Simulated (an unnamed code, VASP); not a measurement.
# LiF: VASP beside the unnamed code

```
Li F
1.0
     3.08101    0.00000    0.00000
    -1.54051    2.66824    0.00000
     0.00000    0.00000    4.78534
Li F
2 2
Direct
  0.33333 0.66667 0.99257
  0.66667 0.33333 0.49257
  0.33333 0.66667 0.38243
  0.66667 0.33333 0.88243
```

Alike in both runs: task single point; functional HSE06; k mesh 6 × 6 × 2; occupations gaussian, width 0.05 eV; no spin polarisation.

|  | VASP | unnamed code |
| --- | --- | --- |
| version | VASP 6.6.1 | unnamed code |
| potentials or method | VASP PAW PBE potentials, release 64 (Li_sv, F) | plane waves |
| plane-wave cutoff (eV) | 520 | 420 |
| valence electrons in the cell | 20 | 20 |

```tsv
	VASP	unnamed code	unnamed code less VASP
gap on the k mesh at the Fermi level (eV)	10.00	10.03	+0.023
```

The functional is the same, so the differences come from potentials, cutoffs and numerics. The unnamed code's warnings: stress exchange threshold loose, stress scf threshold loose.

The k mesh is coarse, so the values compare programs but aren't converged. Noted on VASP's run: the cutoff is under 1.25 times that of the potentials, so the pressure is a little rough.

Run times:

- unnamed code: 8.2 s of wall time on 4 threads of an Intel Xeon Platinum 8259CL (Skylake/Cascade Lake), started by `dft run input.yaml --threads 4 --pin off --max-ram 3686MiB --backend cpu --events-out ev --progress --plain --runs-dir out`.

Each time is that of a single run on a shared host, so it is rough. A time includes anything else that the run computed. The unnamed code was a development build.
